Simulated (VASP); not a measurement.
A run of VASP 6.6.1 is set up as follows.

File INCAR:

```
  ALGO = Normal
  EDIFF = 1E-6
  ENCUT = 1000
  GGA = PE
  GGA_COMPAT = F
  ISIF = 2
  ISMEAR = 0
  ISYM = 0
  IVDW = 12
  LASPH = T
  LCHARG = T
  LELF = T
  LREAL = F
  LVHAR = T
  LWAVE = F
  NBANDS = 11
  NELM = 120
  NELMDL = -8
  PREC = Accurate
  SIGMA = 0.005
```

File KPOINTS:

```
k-points
0
Gamma
  1 1 1
```

File POSCAR:

```
H2S
1.0
   14.0000000000      0.0000000000      0.0000000000
    0.0000000000     14.5000000000      0.0000000000
    0.0000000000      0.0000000000     15.0000000000
S H
1 2
Direct
    0.4980875987      0.5332577968      0.5003011446
    0.4309166105      0.4663196452      0.4991803976
    0.5692062480      0.4702263638      0.5008271765
```

Potentials or basis: VASP PAW PBE potentials, release 64 (S, H_h).

Run with:

```console
$ cat potpaw_PBE.64/S/POTCAR potpaw_PBE.64/H_h/POTCAR > POTCAR
$ mpirun -np 1 vasp_gam > vasp.out
```

Problem. What does it give for the gap between the frontier levels?

Solution. 5.39 eV.

Problem. Estimate the dispersion energy per atom.

Solution. -0.007 eV.

Forces in eV/Å, atoms in the order of the input:
```
S    0.004 -0.118 -0.001
H    0.054  0.061  0.001
H   -0.057  0.058  0.000
```

Run time: the PBE+D3(BJ) single point behind this (3 atoms in its input) took 11 min of wall time on one MPI rank of Intel Xeon Platinum 8259CL (Skylake/Cascade Lake). The host was shared with other jobs.
